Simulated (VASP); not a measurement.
# Ni3H2 (P-3m1) in VASP: notebook

The runs below take Ni3H2 through single point, relaxation of cell and atoms, with PBE.

All numbers are computed with VASP 6.6.1; they aren't measurements. Logs are shortened: lines on timing, memory, paths and dates and some standing lists are left out, and cuts for length are marked.

## Step 1: The cell of the first run

Symmetry: P-3m1, No. 164, trigonal system. Conventional cell: a = 2.575 Å, b = 2.575 Å, c = 6.374 Å, α = 90.00°, β = 90.00°, γ = 120.00°. Ni (site symmetry -3m) has 6 H at 1.88 Å and 12 Ni at 2.58 to 2.63 Å within 2.7 Å. Ni (site symmetry 3m) has 3 H at 1.80 Å within 2.4 Å. H (site symmetry 3m) has 6 Ni at 1.80 to 1.88 Å within 2.4 Å.

## Step 2: Single point, PBE

Input file INCAR:

```
PREC = Accurate ; ENCUT = 520
EDIFF = 1E-6 ; ISMEAR = 0
SIGMA = 0.1 ; LREAL = False
LASPH = True ; NELM = 100
ALGO = Normal ; ISIF = 2
LWAVE = False ; LCHARG = False
GGA = PE ; NBANDS = 24
```

Input file KPOINTS:

```
Automatic mesh
0
Gamma
  6 6 4
```

Input file POSCAR:

```
Ni3H2
1.0
    2.5754003950      0.0000000000      0.0000000000
   -1.2877001975      2.2303621670      0.0000000000
    0.0000000000      0.0000000000      6.3741629857
Ni H
3 2
Direct
    0.0000000000      0.0000000000      0.0000000000
    0.3333333333      0.6666666667      0.6594525211
    0.6666666667      0.3333333333      0.3405474789
    0.3333333333      0.6666666667      0.1803519700
    0.6666666667      0.3333333333      0.8196480300
```

Potentials or basis: VASP PAW PBE potentials, release 64 (Ni, H).

Started as:

```
> cat potpaw_PBE.64/Ni/POTCAR potpaw_PBE.64/H/POTCAR > POTCAR
> mpirun -np 1 vasp_std > vasp.out
```

OUTCAR:

```text
PREC = Accurate
   ENCUT = 520
   EDIFF = 1E-6
   ISMEAR = 0
   LREAL = False
   LASPH = True
   NELM = 100
   ISIF = 2
   GGA = PE

 ion  position               nearest neighbor table
   1  0.000  0.000  0.000-   4 1.88   5 1.88   5 1.88   4 1.88   5 1.88   4 1.88   2 2.63   3 2.63
                             2 2.63   3 2.63   3 2.63   2 2.63
   2  0.333  0.667  0.659-   5 1.80   5 1.80   5 1.80   3 2.52   3 2.52   3 2.52   1 2.63   1 2.63
                             1 2.63
   3  0.667  0.333  0.341-   4 1.80   4 1.80   4 1.80   2 2.52   2 2.52   2 2.52   1 2.63   1 2.63
                             1 2.63
   4  0.333  0.667  0.180-   3 1.80   3 1.80   3 1.80   1 1.88   1 1.88   1 1.88
   5  0.667  0.333  0.820-   2 1.80   2 1.80   2 1.80   1 1.88   1 1.88   1 1.88

  LATTYP: Found a hexagonal cell.
 ALAT       =     2.5754003950
 C/A-ratio  =     2.4750182527

  Lattice vectors:

 A1 = (   2.5754003950,   0.0000000000,   0.0000000000)
 A2 = (  -1.2877001975,   2.2303621670,   0.0000000000)
 A3 = (   0.0000000000,   0.0000000000,   6.3741629857)

Analysis of symmetry for initial positions (statically):
=====================================================================
 Subroutine PRICEL returns:
 Original cell was already a primitive cell.

 Routine SETGRP: Setting up the symmetry group for a
 hexagonal supercell.

 Subroutine GETGRP returns: Found 12 space group operations
 (whereof 12 operations were pure point group operations)
 out of a pool of 24 trial point group operations.

The static configuration has the point symmetry D_3d.

Analysis of symmetry for dynamics (positions and initial velocities):
=====================================================================
 Subroutine PRICEL returns:
 Original cell was already a primitive cell.

 Routine SETGRP: Setting up the symmetry group for a
 hexagonal supercell.

 Subroutine GETGRP returns: Found 12 space group operations
 (whereof 12 operations were pure point group operations)
 out of a pool of 24 trial point group operations.

The dynamic configuration has the point symmetry D_3d.

 Subroutine INISYM returns: Found 12 space group operations
 (whereof 12 operations are pure point group operations),
 and found     1 'primitive' translations

----------------------------------------------------------------------------------------

                                     Primitive cell

  volume of cell :      36.6137

  direct lattice vectors                    reciprocal lattice vectors
     2.575400395  0.000000000  0.000000000     0.388289138  0.224178838  0.000000000
    -1.287700197  2.230362167  0.000000000     0.000000000  0.448357677  0.000000000
     0.000000000  0.000000000  6.374162986     0.000000000  0.000000000  0.156883343

  length of vectors
     2.575400395  2.575400395  6.374162986     0.448357677  0.448357677  0.156883343

  position of ions in fractional coordinates (direct lattice)
     0.000000000  0.000000000  0.000000000
     0.333333333  0.666666667  0.659452521
     0.666666667  0.333333333  0.340547479
     0.333333333  0.666666667  0.180351970
     0.666666667  0.333333333  0.819648030

  ion indices of the primitive-cell ions
   primitive index   ion index
                 1           1
                 2           2
                 3           3
                 4           4
                 5           5

----------------------------------------------------------------------------------------

 KPOINTS: Automatic mesh

Automatic generation of k-mesh.
 Grid dimensions read from file:
 generate k-points for:    6    6    4

 Generating k-lattice:

  Cartesian coordinates                     Fractional coordinates (reciprocal lattice)
     0.064714856  0.037363140  0.000000000     0.166666667  0.000000000  0.000000000
     0.000000000  0.074726279  0.000000000     0.000000000  0.166666667  0.000000000
     0.000000000  0.000000000  0.039220836     0.000000000  0.000000000  0.250000000

  Length of vectors
     0.074726279  0.074726279  0.039220836

  Shift w.r.t. Gamma in fractional coordinates (k-lattice)
     0.000000000  0.000000000  0.000000000

 Subroutine IBZKPT returns following result:
 ===========================================

 Found     24 irreducible k-points:

 Following reciprocal coordinates:
            Coordinates               Weight
  0.000000  0.000000  0.000000      1.000000
  0.166667 -0.000000  0.000000      6.000000
  0.333333 -0.000000  0.000000      6.000000
  0.500000 -0.000000  0.000000      3.000000
  0.166667  0.166667  0.000000      6.000000
  0.333333  0.166667  0.000000     12.000000
[... 16 lines left out ...]
  0.333333  0.166667  0.500000     12.000000
  0.333333  0.333333  0.500000      2.000000
   k-points           NKPTS =     24   k-points in BZ     NKDIM =     24   number of bands    NBANDS=     24
   number of dos      NEDOS =    301   number of ions     NIONS =      5
   total plane-waves  NPLWV =  19200
   dimension x,y,z NGX =    20 NGY =   20 NGZ =   48
   dimension x,y,z NGXF=    40 NGYF=   40 NGZF=   96
   ions per type =               3   2
   NGX,Y,Z   is equivalent  to a cutoff of  12.91, 12.91, 12.52 a.u.
   NGXF,Y,Z  is equivalent  to a cutoff of  25.82, 25.82, 25.04 a.u.
 SYSTEM =  unknown system
   PREC   = accura    normal or accurate (medium, high low for compatibility)
   ISTART =      0    job   : 0-new  1-cont  2-samecut
   ICHARG =      2    charge: 1-file 2-atom 10-const
   ISPIN  =      1    spin polarized calculation?
   LNONCOLLINEAR =      F non collinear calculations
   LSORBIT =      F    spin-orbit coupling
   LASPH  =      T    aspherical Exc in radial PAW
   ENCUT  =  520.0 eV  38.22 Ry    6.18 a.u.   4.79  4.79 11.85*2*pi/ulx,y,z
   NELM   =    100;   NELMIN=  2; NELMDL= -5     # of ELM steps
   EDIFF  = 0.1E-05   stopping-criterion for ELM
   LREAL  =      F    real-space projection
   EDIFFG = 0.1E-04   stopping-criterion for IOM
   NSW    =      0    number of steps for IOM
   IBRION =     -1    ionic relax: 0-MD 1-quasi-New 2-CG
   NFREE  =      0    steps in history (QN), initial steepest desc. (CG)
   ISIF   =      2    stress and relaxation
   ISYM   =      2    0-nonsym 1-usesym 2-fastsym
   POTIM  = 0.5000    time-step for ionic-motion
   TEBEG  =    0.0;   TEEND  =   0.0 temperature during run
   PSTRESS=    0.0 pullay stress
   NELECT =      32.0000    total number of electrons
   NUPDOWN=      -1.0000    fix difference up-down
   EMIN   =  10.00;   EMAX   =-10.00  energy-range for DOS
   EFERMI =   0.00;   METHOD = LEGACY
   ISMEAR =     0;   SIGMA  =   0.10  broadening in eV -4-tet -1-fermi 0-gaus
   EFERMI_NEDOS =   21; number of points for ismear=-14 and -15
   IALGO  =     38    algorithm
   IMIX   =      4    mixing-type and parameters
     AMIX     =   0.40;   BMIX     =  1.00
     AMIX_MAG =   1.60;   BMIX_MAG =  1.00
  volume/ion in A,a.u.               =       7.32        49.42
  Fermi-wavevector in a.u.,A,eV,Ry     =   1.565226  2.957848 33.333354  2.449932
  Thomas-Fermi vector in A             =   2.667733
   LORBIT       =      0    0 simple, 1 ext, 2 COOP (PROOUT), +10 PAW based schemes
   GGA     = PE    functional components
   LHFCALC =     F    Hartree Fock is set to
   AEXX    =    0.0000 exact exchange contribution
   IVDW    =     0    specifies the selected vdW correction
   LEPSILON=     F    determine dielectric tensor
   LRPA    =     F    only Hartree local field effects (RPA)
 non-spin polarized calculation
 Gauss-broadening in eV      SIGMA  =   0.10
  energy-cutoff  :      520.00
  volume of cell :       36.61
 maximum number of plane-waves:       998
 NGX is ok and might be reduce to    20

 number of electron      31.9999997 magnetization

 Free energy of the ion-electron system (eV)
  ---------------------------------------------------
  ext. energy  EPLUGINS =         0.00000000
  ---------------------------------------------------
  free energy    TOTEN  =       -23.35115094 eV

  energy without entropy =      -23.34034289  energy(sigma->0) =      -23.34574692

 E-fermi :   9.0553     XC(G=0): -13.1556

 val. band max:        8.9905356582   @ k =   0.5000  -0.0000   0.0000
 cond. band min:       9.1108888746   @ k =   0.0000   0.3333   0.2500
 fundamental gap:      0.1203532164
 Fermi energy:         9.0553303100

 k-point     1 :       0.0000    0.0000    0.0000
  band No.  band energies     occupation
      1      -2.6455      2.00000
      2      -0.0126      2.00000
      3       3.0701      2.00000
      4       5.9965      2.00000
      5       6.5772      2.00000
      6       7.0769      2.00000
[... 16 lines left out ...]
     23      30.5567      0.00000
     24      30.5694      0.00000

 k-point     2 :       0.1667   -0.0000    0.0000
  band No.  band energies     occupation
      1      -1.8565      2.00000
      2       0.4827      2.00000
      3       3.7874      2.00000
      4       6.0634      2.00000
      5       6.3474      2.00000
      6       6.7422      2.00000
[... 16 lines left out ...]
     23      25.9481      0.00000
     24      26.0989      0.00000

 k-point     3 :       0.3333   -0.0000    0.0000
  band No.  band energies     occupation
      1       0.2037      2.00000
      2       1.5085      2.00000
      3       4.9909      2.00000
      4       5.7122      2.00000
      5       5.8137      2.00000
      6       6.5043      2.00000
[... 16 lines left out ...]
     23      20.7422      0.00000
     24      22.5643      0.00000

 k-point     4 :       0.5000   -0.0000    0.0000
  band No.  band energies     occupation
      1       1.6724      2.00000
      2       2.2302      2.00000
      3       4.8255      2.00000
      4       5.3707      2.00000
      5       5.5199      2.00000
      6       6.2456      2.00000
[... 16 lines left out ...]
     23      21.2402      0.00000
     24      21.5865      0.00000

 k-point     5 :       0.1667    0.1667    0.0000
  band No.  band energies     occupation
      1      -0.4171      2.00000
      2       1.2576      2.00000
      3       4.8102      2.00000
      4       6.0932      2.00000
      5       6.1856      2.00000
      6       6.4790      2.00000
[... 16 lines left out ...]
     23      21.1542      0.00000
     24      22.2782      0.00000

 k-point     6 :       0.3333    0.1667    0.0000
  band No.  band energies     occupation
      1       1.6158      2.00000
      2       2.0878      2.00000
      3       5.4183      2.00000
      4       5.5441      2.00000
      5       5.7447      2.00000
      6       6.3061      2.00000
[... 16 lines left out ...]
     23      18.9430      0.00000
     24      21.1983      0.00000
[... 379 lines left out ...]
 k-point    21 :       0.5000   -0.0000    0.5000
  band No.  band energies     occupation
      1       1.6674      2.00000
      2       2.2659      2.00000
      3       4.4491      2.00000
      4       5.7053      2.00000
      5       5.7210      2.00000
      6       6.4271      2.00000
[... 16 lines left out ...]
     23      18.7014      0.00000
     24      22.3079      0.00000

 k-point    22 :       0.1667    0.1667    0.5000
  band No.  band energies     occupation
      1      -0.2004      2.00000
      2       0.8743      2.00000
      3       5.0025      2.00000
      4       5.8401      2.00000
      5       6.2587      2.00000
      6       6.3528      2.00000
[... 16 lines left out ...]
     23      20.9155      0.00000
     24      23.5693      0.00000

 k-point    23 :       0.3333    0.1667    0.5000
  band No.  band energies     occupation
      1       1.6576      2.00000
      2       2.0666      2.00000
      3       5.0193      2.00000
      4       5.9465      2.00000
      5       6.0427      2.00000
      6       6.1133      2.00000
[... 16 lines left out ...]
     23      18.6592      0.00000
     24      19.8879      0.00000

 k-point    24 :       0.3333    0.3333    0.5000
  band No.  band energies     occupation
      1       2.4011      2.00000
      2       2.4011      2.00000
      3       5.8379      2.00000
      4       5.8730      2.00000
      5       5.8730      2.00000
      6       6.0893      2.00000
[... 16 lines left out ...]
     23      17.9423      0.00000
     24      20.5876      0.00000

------------------------ aborting loop because EDIFF is reached ----------------------------------------

  FORCE on cell =-STRESS in cart. coord.  units (eV):
  Direction    XX          YY          ZZ          XY          YZ          ZX
  --------------------------------------------------------------------------------------
  -------------------------------------------------------------------------------------
  Total        0.0640040      0.0640040      0.0444113      0.0000000      0.0000000      0.0000000
  in kB        2.8007491      2.8007491      1.9433944      0.0000000      0.0000000      0.0000000
  external PRESSURE =       2.5149642 kB  Pullay stress =       0.0000000 kB

 VOLUME and BASIS-vectors are now :
 -----------------------------------------------------------------------------
  energy-cutoff  :      520.00
  volume of cell :       36.61
      direct lattice vectors                 reciprocal lattice vectors
     2.575400395  0.000000000  0.000000000     0.388289138  0.224178838  0.000000000
    -1.287700197  2.230362167  0.000000000     0.000000000  0.448357677  0.000000000
     0.000000000  0.000000000  6.374162986     0.000000000  0.000000000  0.156883343

 POSITION                                       TOTAL-FORCE (eV/Angst)
 -----------------------------------------------------------------------------------
      0.00000      0.00000      0.00000         0.000000      0.000000      0.000000
     -0.00000      1.48691      4.20346        -0.000000      0.000000     -0.004404
      1.28770      0.74345      2.17071         0.000000     -0.000000      0.004404
     -0.00000      1.48691      1.14959         0.000000     -0.000000     -0.011532
      1.28770      0.74345      5.22457         0.000000      0.000000      0.011532
 -----------------------------------------------------------------------------------
    total drift:                                0.000000     -0.000000      0.000000

  FREE ENERGIE OF THE ION-ELECTRON SYSTEM (eV)
  ---------------------------------------------------
  free  energy   TOTEN  =       -23.3511509431 eV

  energy  without entropy=      -23.3403428913  energy(sigma->0) =      -23.34574692
```

It took 31 s on 1 thread of AMD EPYC 7R13 (Zen 3), shared host; peak memory 0.12 GiB.

What came out:

| Property | Result |
| --- | --- |
| Free energy | -23.3512 eV |
| Pressure | 0.3 GPa |
| Largest force | 0.012 eV/Å |
| Band gap on the k mesh | zero (bands 16 and 17 overlap by 2.34 eV) |

Forces in eV/Å, atoms in the order of the input:
```
Ni   0.000  0.000  0.000
Ni   0.000  0.000 -0.004
Ni   0.000  0.000  0.004
H    0.000  0.000 -0.012
H    0.000  0.000  0.012
```

Stress tensor (GPa, compression positive):
```
0.28 0.00 0.00
0.00 0.28 0.00
0.00 0.00 0.19
```

Caveat: the k points lie up to 0.47 Å⁻¹ apart, too coarse for converged energies and pressures of a metal. Spin polarisation is off, so any magnetic state and its effect on volume and gap are missing.

## Step 3: Relaxation of cell and atoms, PBE

This run uses another cell than the first one, of 8.08 Å³/atom.

Input file INCAR:

```
SYSTEM = Ni3H2
ALGO     = Normal         ! electronic algorithm
EDIFF    = 1E-7           ! SCF threshold, eV
EDIFFG   = -0.04          ! ionic threshold
ENCUT    = 600            ! plane-wave cutoff, eV
GGA      = PE             ! functional
IBRION   = 2              ! ionic algorithm
ISIF     = 3              ! what is computed and relaxed
ISMEAR   = 0              ! smearing method
LASPH    = .True.         ! aspherical terms in the spheres
LCHARG   = .False.        ! write CHGCAR
LREAL    = .False.        ! projectors in reciprocal space
LWAVE    = .False.        ! write WAVECAR
NELM     = 80             ! most SCF steps
NSW      = 90             ! ionic steps
PREC     = Accurate       ! precision mode
SIGMA    = 0.1            ! smearing width, eV
```

Input file KPOINTS:

```
k-points
0
Gamma
  6 6 4
  0 0 0
```

Input file POSCAR:

```
Ni3H2
1.0
    3.1067476950      0.0000000000      0.0000000000
   -1.5533738475      2.6905224270      0.0000000000
    0.0000000000      0.0000000000      4.8335947641
Ni H
3 2
Direct
    0.0000000000      0.0000000000      0.0000000000
    0.3333333333      0.6666666667      0.6450000000
    0.6666666667      0.3333333333      0.3550000000
    0.3333333333      0.6666666667      0.2450000000
    0.6666666667      0.3333333333      0.7550000000
```

Potentials or basis: VASP PAW PBE potentials, release 64 (Ni, H).

Started as:

```
> cat potpaw_PBE.64/Ni/POTCAR potpaw_PBE.64/H/POTCAR > POTCAR
> mpirun -np 1 vasp_std > vasp.out
```

It took 9.2 min on 1 thread of AMD EPYC 7R13 (Zen 3), shared host; peak memory 0.16 GiB.

Results (log left out):

- Free energy: -23.3401 eV
- Relaxed volume: 7.31 Å³/atom
- Relaxed cell: a = 2.578 Å, b = 2.578 Å, c = 6.350 Å, α = 90.00°, β = 90.00°, γ = 120.00°
- Space group after relaxing (to 0.1 Å): P-3m1 (No. 164)
- Energy gained by relaxing: 333.4 meV/atom
- Ionic steps: 20
- Pressure after relaxing: 0.5 GPa
- Largest force after relaxing: 0.036 eV/Å
- Band gap on the k mesh: zero (bands 16 and 17 overlap by 2.33 eV)

Forces on the atoms (eV/Å):
```
Ni   0.000  0.000  0.000
Ni   0.000  0.000  0.036
Ni   0.000  0.000 -0.036
H    0.000  0.000 -0.019
H    0.000  0.000  0.019
```

Stress tensor (GPa, compression positive):
```
0.37 0.00 0.00
0.00 0.37 0.00
0.00 0.00 0.61
```

The path:
| step | energy change (eV) | largest force (eV/Å) | pressure (GPa) | volume (Å³) |
| --- | --- | --- | --- | --- |
| 1 | 0.0000 | 1.5121 | -0.85 | 40.40 |
| 2 | -0.2758 | 0.4313 | -2.48 | 40.13 |
| 3 | -0.4230 | 1.2022 | 0.22 | 39.60 |
| 4 | -0.6146 | 1.3617 | 0.39 | 39.40 |
| 5 | -0.8395 | 1.9120 | 8.29 | 38.11 |
| 6 | -1.0650 | 0.9554 | -3.68 | 40.04 |
| 7 | -1.0681 | 0.8938 | -4.51 | 40.23 |
| 8 | -1.2113 | 0.7673 | -2.91 | 39.15 |
| 9 | -1.2576 | 1.3190 | 9.33 | 36.03 |
| 10 | -1.3324 | 0.6556 | 0.84 | 37.75 |
| 11 | -1.3456 | 0.6793 | 3.53 | 37.06 |
| 12 | -1.3467 | 0.6744 | 2.82 | 37.21 |
| 13 | -1.4089 | 0.5742 | -0.71 | 37.63 |
| 14 | -1.4387 | 0.8746 | -4.41 | 38.15 |
| 15 | -1.4780 | 0.8162 | -4.33 | 38.00 |
| 16 | -1.5776 | 0.6405 | -3.74 | 37.57 |
| 17 | -1.6590 | 0.2726 | -0.56 | 36.70 |
| 18 | -1.6596 | 0.3068 | -0.96 | 36.78 |
| 19 | -1.6655 | 0.1675 | -0.27 | 36.66 |
| 20 | -1.6672 | 0.0364 | 0.45 | 36.54 |

Final structure:
```
Ni H
1.0
     2.57769    0.00000    0.00000
    -1.28885    2.23235    0.00000
     0.00000    0.00000    6.35048
Ni H
3 2
Direct
  0.00000 0.00000 0.00000
  0.33333 0.66667 0.65906
  0.66667 0.33333 0.34094
  0.33333 0.66667 0.18078
  0.66667 0.33333 0.81922
```

Levels at points of the mesh, in eV from the Fermi level:
| k point | band 12 | band 13 | band 14 | band 15 | band 16 | band 17 | band 18 | band 19 | band 20 |
| --- | --- | --- | --- | --- | --- | --- | --- | --- | --- |
| (0.00, 0.00, 0.00) | -1.82 | -0.99 | -0.99 | -0.71 | -0.71 | -0.51 | -0.51 | 6.79 | 7.65 |
| (0.50, 0.00, 0.00) | -0.29 | -0.23 | -0.09 | -0.07 | 0.31 | 0.51 | 1.17 | 4.26 | 5.34 |
| (0.00, 0.00, 0.50) | -1.73 | -1.06 | -1.06 | -1.00 | -1.00 | -0.27 | -0.27 | 4.17 | 12.06 |
| (0.50, 0.00, 0.50) | -0.73 | -0.32 | -0.32 | -0.21 | -0.14 | 1.26 | 1.52 | 4.26 | 6.10 |

Caveat: the k points lie up to 0.47 Å⁻¹ apart in the final cell, too coarse for converged energies and pressures of a metal; a cell axis changed by over 15 % at a fixed basis, so the end point is rough.

(Part 1 of 2 ends here.)

The gap in the log of VASP goes by the Fermi energy; the results here count the filled bands.